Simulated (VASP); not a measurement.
# SiMo3 (Pm-3n) in VASP: single point with PBE

Aim: the single point of SiMo3 with PBE.

Program: VASP 6.6.1. These are calculated values, not measurements. Logs are shortened: lines on timing, memory, paths and dates and some standing lists are left out, and cuts for length are marked.

## 1. The cell of the first run

The structure is cubic, space group Pm-3n (No. 223). Conventional cell: a = 4.889 Å, b = 4.889 Å, c = 4.889 Å, α = 90.00°, β = 90.00°, γ = 90.00°. Within 3.6 Å of Si (site symmetry m-3) lie 12 Mo at 2.73 Å. Within 3.2 Å of Mo (site symmetry -4m2) lie 10 Mo at 2.44 to 2.99 Å and 4 Si at 2.73 Å.

## 2. Single point, PBE

INCAR reads:

```
SYSTEM = SiMo3
PREC = Accurate
ENCUT = 500
EDIFF = 1E-6
ISMEAR = 1
SIGMA = 0.05
LREAL = .FALSE.
LASPH = .TRUE.
NELM = 120
ALGO = Normal
ISIF = 2
LWAVE = .FALSE.
LCHARG = .FALSE.
GGA = PE
NBANDS = 56
GGA_COMPAT = .FALSE.
```

KPOINTS reads:

```
Automatic mesh
0
G
  5 5 5
  0 0 0
```

POSCAR reads:

```
SiMo3
1.0
    4.8890000000      0.0000000000      0.0000000000
    0.0000000000      4.8890000000      0.0000000000
    0.0000000000      0.0000000000      4.8890000000
Si Mo
2 6
Direct
    0.0000000000      0.0000000000      0.0000000000
    0.5000000000      0.5000000000      0.5000000000
    0.2500000000      0.0000000000      0.5000000000
    0.5000000000      0.7500000000      0.0000000000
    0.7500000000      0.0000000000      0.5000000000
    0.5000000000      0.2500000000      0.0000000000
    0.0000000000      0.5000000000      0.7500000000
    0.0000000000      0.5000000000      0.2500000000
```

Potentials or basis: VASP PAW PBE potentials, release 64 (Si, Mo_sv).

Launch:

```bash
cat potpaw_PBE.64/Si/POTCAR potpaw_PBE.64/Mo_sv/POTCAR > POTCAR
mpirun -np 1 vasp_std > vasp.out
```

OUTCAR:

```text
SYSTEM = SiMo3
   PREC = Accurate
   ENCUT = 500
   EDIFF = 1E-6
   ISMEAR = 1
   LREAL = .FALSE.
   LASPH = .TRUE.
   NELM = 120
   ISIF = 2
   GGA = PE

 ion  position               nearest neighbor table
   1  0.000  0.000  0.000-   3 2.73   4 2.73   5 2.73   6 2.73   7 2.73   8 2.73   3 2.73   5 2.73
                             7 2.73   8 2.73   4 2.73   6 2.73
   2  0.500  0.500  0.500-   3 2.73   4 2.73   5 2.73   6 2.73   7 2.73   8 2.73   4 2.73   6 2.73
                             3 2.73   5 2.73   7 2.73   8 2.73
   3  0.250  0.000  0.500-   5 2.44   5 2.44   1 2.73   1 2.73   2 2.73   2 2.73   8 2.99   4 2.99
                             4 2.99   6 2.99   6 2.99   7 2.99   8 2.99   7 2.99
   4  0.500  0.750  0.000-   6 2.44   6 2.44   1 2.73   2 2.73   2 2.73   1 2.73   8 2.99   5 2.99
                             3 2.99   5 2.99   3 2.99   7 2.99   7 2.99   8 2.99
   5  0.750  0.000  0.500-   3 2.44   3 2.44   1 2.73   1 2.73   2 2.73   2 2.73   8 2.99   4 2.99
                             4 2.99   6 2.99   6 2.99   7 2.99   8 2.99   7 2.99
   6  0.500  0.250  0.000-   4 2.44   4 2.44   1 2.73   2 2.73   2 2.73   1 2.73   8 2.99   3 2.99
                             3 2.99   5 2.99   5 2.99   7 2.99   7 2.99   8 2.99
   7  0.000  0.500  0.750-   8 2.44   8 2.44   1 2.73   2 2.73   1 2.73   2 2.73   3 2.99   4 2.99
                             5 2.99   3 2.99   5 2.99   6 2.99   4 2.99   6 2.99
   8  0.000  0.500  0.250-   7 2.44   7 2.44   1 2.73   2 2.73   1 2.73   2 2.73   3 2.99   4 2.99
                             5 2.99   3 2.99   5 2.99   6 2.99   4 2.99   6 2.99

  LATTYP: Found a simple cubic cell.
 ALAT       =     4.8890000000

  Lattice vectors:

 A1 = (   4.8890000000,   0.0000000000,   0.0000000000)
 A2 = (   0.0000000000,   4.8890000000,   0.0000000000)
 A3 = (   0.0000000000,   0.0000000000,   4.8890000000)

Analysis of symmetry for initial positions (statically):
=====================================================================
 Subroutine PRICEL returns:
 Original cell was already a primitive cell.

 Routine SETGRP: Setting up the symmetry group for a
 simple cubic supercell.

 Subroutine GETGRP returns: Found 48 space group operations
 (whereof 24 operations were pure point group operations)
 out of a pool of 48 trial point group operations.

The static configuration has the point symmetry T_h .
 The point group associated with its full space group is O_h .

Analysis of symmetry for dynamics (positions and initial velocities):
=====================================================================
 Subroutine PRICEL returns:
 Original cell was already a primitive cell.

 Routine SETGRP: Setting up the symmetry group for a
 simple cubic supercell.

 Subroutine GETGRP returns: Found 48 space group operations
 (whereof 24 operations were pure point group operations)
 out of a pool of 48 trial point group operations.

The dynamic configuration has the point symmetry T_h .
 The point group associated with its full space group is O_h .

 Subroutine INISYM returns: Found 48 space group operations
 (whereof 24 operations are pure point group operations),
 and found     1 'primitive' translations

----------------------------------------------------------------------------------------

                                     Primitive cell

  volume of cell :     116.8584

  direct lattice vectors                    reciprocal lattice vectors
     4.889000000  0.000000000  0.000000000     0.204540806  0.000000000  0.000000000
     0.000000000  4.889000000  0.000000000     0.000000000  0.204540806  0.000000000
     0.000000000  0.000000000  4.889000000     0.000000000  0.000000000  0.204540806

  length of vectors
     4.889000000  4.889000000  4.889000000     0.204540806  0.204540806  0.204540806

  position of ions in fractional coordinates (direct lattice)
     0.000000000  0.000000000  0.000000000
     0.500000000  0.500000000  0.500000000
     0.250000000  0.000000000  0.500000000
     0.500000000  0.750000000  0.000000000
     0.750000000  0.000000000  0.500000000
     0.500000000  0.250000000  0.000000000
     0.000000000  0.500000000  0.750000000
     0.000000000  0.500000000  0.250000000

  ion indices of the primitive-cell ions
   primitive index   ion index
                 1           1
                 2           2
                 3           3
                 4           4
                 5           5
                 6           6
                 7           7
                 8           8

----------------------------------------------------------------------------------------

 KPOINTS: Automatic mesh

Automatic generation of k-mesh.
 Grid dimensions read from file:
 generate k-points for:    5    5    5

 Generating k-lattice:

  Cartesian coordinates                     Fractional coordinates (reciprocal lattice)
     0.040908161  0.000000000  0.000000000     0.200000000  0.000000000  0.000000000
     0.000000000  0.040908161  0.000000000     0.000000000  0.200000000  0.000000000
     0.000000000  0.000000000  0.040908161     0.000000000  0.000000000  0.200000000

  Length of vectors
     0.040908161  0.040908161  0.040908161

  Shift w.r.t. Gamma in fractional coordinates (k-lattice)
     0.000000000  0.000000000  0.000000000

 Subroutine IBZKPT returns following result:
 ===========================================

 Found     10 irreducible k-points:

 Following reciprocal coordinates:
            Coordinates               Weight
  0.000000  0.000000  0.000000      1.000000
  0.200000  0.000000  0.000000      6.000000
  0.400000  0.000000  0.000000      6.000000
  0.200000  0.200000  0.000000     12.000000
  0.400000  0.200000  0.000000     24.000000
  0.400000  0.400000  0.000000     12.000000
  0.200000  0.200000  0.200000      8.000000
  0.400000  0.200000  0.200000     24.000000
  0.400000  0.400000  0.200000     24.000000
  0.400000  0.400000  0.400000      8.000000
   k-points           NKPTS =     10   k-points in BZ     NKDIM =     10   number of bands    NBANDS=     56
   number of dos      NEDOS =    301   number of ions     NIONS =      8
   total plane-waves  NPLWV =  46656
   dimension x,y,z NGX =    36 NGY =   36 NGZ =   36
   dimension x,y,z NGXF=    72 NGYF=   72 NGZF=   72
   ions per type =               2   6
   NGX,Y,Z   is equivalent  to a cutoff of  12.24, 12.24, 12.24 a.u.
   NGXF,Y,Z  is equivalent  to a cutoff of  24.48, 24.48, 24.48 a.u.
 SYSTEM =  SiMo3
   PREC   = accura    normal or accurate (medium, high low for compatibility)
   ISTART =      0    job   : 0-new  1-cont  2-samecut
   ICHARG =      2    charge: 1-file 2-atom 10-const
   ISPIN  =      1    spin polarized calculation?
   LNONCOLLINEAR =      F non collinear calculations
   LSORBIT =      F    spin-orbit coupling
   LASPH  =      T    aspherical Exc in radial PAW
   ENCUT  =  500.0 eV  36.75 Ry    6.06 a.u.   8.91  8.91  8.91*2*pi/ulx,y,z
   NELM   =    120;   NELMIN=  2; NELMDL= -5     # of ELM steps
   EDIFF  = 0.1E-05   stopping-criterion for ELM
   LREAL  =      F    real-space projection
   EDIFFG = 0.1E-04   stopping-criterion for IOM
   NSW    =      0    number of steps for IOM
   IBRION =     -1    ionic relax: 0-MD 1-quasi-New 2-CG
   NFREE  =      0    steps in history (QN), initial steepest desc. (CG)
   ISIF   =      2    stress and relaxation
   ISYM   =      2    0-nonsym 1-usesym 2-fastsym
   POTIM  = 0.5000    time-step for ionic-motion
   TEBEG  =    0.0;   TEEND  =   0.0 temperature during run
   PSTRESS=    0.0 pullay stress
   NELECT =      92.0000    total number of electrons
   NUPDOWN=      -1.0000    fix difference up-down
   EMIN   =  10.00;   EMAX   =-10.00  energy-range for DOS
   EFERMI =   0.00;   METHOD = LEGACY
   ISMEAR =     1;   SIGMA  =   0.05  broadening in eV -4-tet -1-fermi 0-gaus
   EFERMI_NEDOS =   21; number of points for ismear=-14 and -15
   IALGO  =     38    algorithm
   IMIX   =      4    mixing-type and parameters
     AMIX     =   0.40;   BMIX     =  1.00
     AMIX_MAG =   1.60;   BMIX_MAG =  1.00
  volume/ion in A,a.u.               =      14.61        98.57
  Fermi-wavevector in a.u.,A,eV,Ry     =   1.511648  2.856601 31.090405  2.285080
  Thomas-Fermi vector in A             =   2.621677
   LORBIT       =      0    0 simple, 1 ext, 2 COOP (PROOUT), +10 PAW based schemes
   GGA     = PE    functional components
   LHFCALC =     F    Hartree Fock is set to
   AEXX    =    0.0000 exact exchange contribution
   IVDW    =     0    specifies the selected vdW correction
   LEPSILON=     F    determine dielectric tensor
   LRPA    =     F    only Hartree local field effects (RPA)
 non-spin polarized calculation
 Methfessel and Paxton  Order N= 1 SIGMA  =   0.05
  energy-cutoff  :      500.00
  volume of cell :      116.86
 maximum number of plane-waves:      2986
 NGX is ok and might be reduce to    36

 number of electron      91.9999979 magnetization

 Free energy of the ion-electron system (eV)
  ---------------------------------------------------
  ext. energy  EPLUGINS =         0.00000000
  ---------------------------------------------------
  free energy    TOTEN  =       -79.05920603 eV

  energy without entropy =      -79.05830014  energy(sigma->0) =      -79.05890407

 E-fermi :  12.8561     XC(G=0): -13.1130

 val. band max:       12.6813546330   @ k =   0.2000   0.2000   0.2000
 cond. band min:      12.8779649107   @ k =   0.4000   0.4000   0.2000
 fundamental gap:      0.1966102777
 Fermi energy:        12.8560776649

 k-point     1 :       0.0000    0.0000    0.0000
  band No.  band energies     occupation
      1     -48.5152      2.00000
      2     -48.3997      2.00000
      3     -48.3997      2.00000
      4     -48.0688      2.00000
      5     -48.0688      2.00000
      6     -48.0688      2.00000
[... 48 lines left out ...]
     55      15.4943      0.00000
     56      15.5081      0.00000

 k-point     2 :       0.2000    0.0000    0.0000
  band No.  band energies     occupation
      1     -48.4981      2.00000
      2     -48.4081      2.00000
      3     -48.3755      2.00000
      4     -48.1044      2.00000
      5     -48.0688      2.00000
      6     -48.0688      2.00000
[... 48 lines left out ...]
     55      15.4990      0.00000
     56      15.5745      0.00000

 k-point     3 :       0.4000    0.0000    0.0000
  band No.  band energies     occupation
      1     -48.4634      2.00000
      2     -48.4310      2.00000
      3     -48.3007      2.00000
      4     -48.1952      2.00000
      5     -48.0687      2.00000
      6     -48.0687      2.00000
[... 48 lines left out ...]
     55      15.4087      0.00000
     56      15.4087      0.00000

 k-point     4 :       0.2000    0.2000    0.0000
  band No.  band energies     occupation
      1     -48.4807      2.00000
      2     -48.3979      2.00000
      3     -48.3697      2.00000
      4     -48.1080      2.00000
      5     -48.1010      2.00000
      6     -48.0687      2.00000
[... 48 lines left out ...]
     55      15.3814      0.00000
     56      15.6835      0.00000

 k-point     5 :       0.4000    0.2000    0.0000
  band No.  band energies     occupation
      1     -48.4506      2.00000
      2     -48.4083      2.00000
      3     -48.3021      2.00000
      4     -48.1964      2.00000
      5     -48.1043      2.00000
      6     -48.0687      2.00000
[... 48 lines left out ...]
     55      15.3877      0.00000
     56      15.3934      0.00000

 k-point     6 :       0.4000    0.4000    0.0000
  band No.  band energies     occupation
      1     -48.4405      2.00000
      2     -48.3408      2.00000
      3     -48.2917      2.00000
      4     -48.2102      2.00000
      5     -48.1828      2.00000
      6     -48.0687      2.00000
[... 48 lines left out ...]
     55      15.0937      0.00000
     56      15.4269      0.00000

 k-point     7 :       0.2000    0.2000    0.2000
  band No.  band energies     occupation
      1     -48.4609      2.00000
      2     -48.3769      2.00000
      3     -48.3769      2.00000
      4     -48.1074      2.00000
      5     -48.1074      2.00000
      6     -48.0992      2.00000
[... 48 lines left out ...]
     55      15.0620      0.00000
     56      15.6720      0.00000

 k-point     8 :       0.4000    0.2000    0.2000
  band No.  band energies     occupation
      1     -48.4256      2.00000
      2     -48.3968      2.00000
      3     -48.3041      2.00000
      4     -48.1973      2.00000
      5     -48.1058      2.00000
      6     -48.1034      2.00000
[... 48 lines left out ...]
     55      15.0706      0.00000
     56      15.2728      0.00000

 k-point     9 :       0.4000    0.4000    0.2000
  band No.  band energies     occupation
      1     -48.4070      2.00000
      2     -48.3345      2.00000
      3     -48.2955      2.00000
      4     -48.2085      2.00000
      5     -48.1867      2.00000
      6     -48.1051      2.00000
[... 48 lines left out ...]
     55      14.9218      0.00000
     56      15.1233      0.00000

 k-point    10 :       0.4000    0.4000    0.4000
  band No.  band energies     occupation
      1     -48.3299      2.00000
      2     -48.3071      2.00000
      3     -48.3071      2.00000
      4     -48.2031      2.00000
      5     -48.2031      2.00000
      6     -48.1914      2.00000
[... 48 lines left out ...]
     55      14.6363      0.00000
     56      14.7443      0.00000

------------------------ aborting loop because EDIFF is reached ----------------------------------------

  FORCE on cell =-STRESS in cart. coord.  units (eV):
  Direction    XX          YY          ZZ          XY          YZ          ZX
  --------------------------------------------------------------------------------------
  -------------------------------------------------------------------------------------
  Total        1.8359360      1.8359360      1.8359360     -0.0000000     -0.0000000     -0.0000000
  in kB       25.1714366     25.1714366     25.1714366     -0.0000000     -0.0000000     -0.0000000
  external PRESSURE =      25.1714366 kB  Pullay stress =       0.0000000 kB

 VOLUME and BASIS-vectors are now :
 -----------------------------------------------------------------------------
  energy-cutoff  :      500.00
  volume of cell :      116.86
      direct lattice vectors                 reciprocal lattice vectors
     4.889000000  0.000000000  0.000000000     0.204540806  0.000000000  0.000000000
     0.000000000  4.889000000  0.000000000     0.000000000  0.204540806  0.000000000
     0.000000000  0.000000000  4.889000000     0.000000000  0.000000000  0.204540806

 POSITION                                       TOTAL-FORCE (eV/Angst)
 -----------------------------------------------------------------------------------
      0.00000      0.00000      0.00000        -0.000000      0.000000      0.000000
      2.44450      2.44450      2.44450        -0.000000      0.000000      0.000000
      1.22225      0.00000      2.44450         0.000000      0.000000      0.000000
      2.44450      3.66675      0.00000         0.000000     -0.000000     -0.000000
      3.66675      0.00000      2.44450        -0.000000     -0.000000     -0.000000
      2.44450      1.22225      0.00000        -0.000000      0.000000     -0.000000
      0.00000      2.44450      3.66675        -0.000000      0.000000      0.000000
      0.00000      2.44450      1.22225         0.000000     -0.000000      0.000000
 -----------------------------------------------------------------------------------
    total drift:                                0.000000      0.000000     -0.000000

  FREE ENERGIE OF THE ION-ELECTRON SYSTEM (eV)
  ---------------------------------------------------
  free  energy   TOTEN  =       -79.0592060341 eV

  energy  without entropy=      -79.0583001354  energy(sigma->0) =      -79.05890407
```

Run time: 56 s. Hardware: 1 thread of Intel Xeon (Emerald Rapids), shared host; peak memory 0.22 GiB.

Results:

| Property | Result |
| --- | --- |
| Free energy | -79.0592 eV |
| Pressure | 2.5 GPa |
| Band gap on the k mesh | zero (bands 46 and 47 overlap by 1.75 eV) |

Levels at points of the mesh, in eV from the Fermi level:
```csv
k point,band 41,band 42,band 43,band 44,band 45,band 46,band 47,band 48,band 49,band 50
"(0.00, 0.00, 0.00)",-2.25,-2.25,-1.66,-1.66,1.16,1.16,1.16,1.96,2.28,2.28
```

The gap in the log of VASP goes by the Fermi energy; the results here count the filled bands.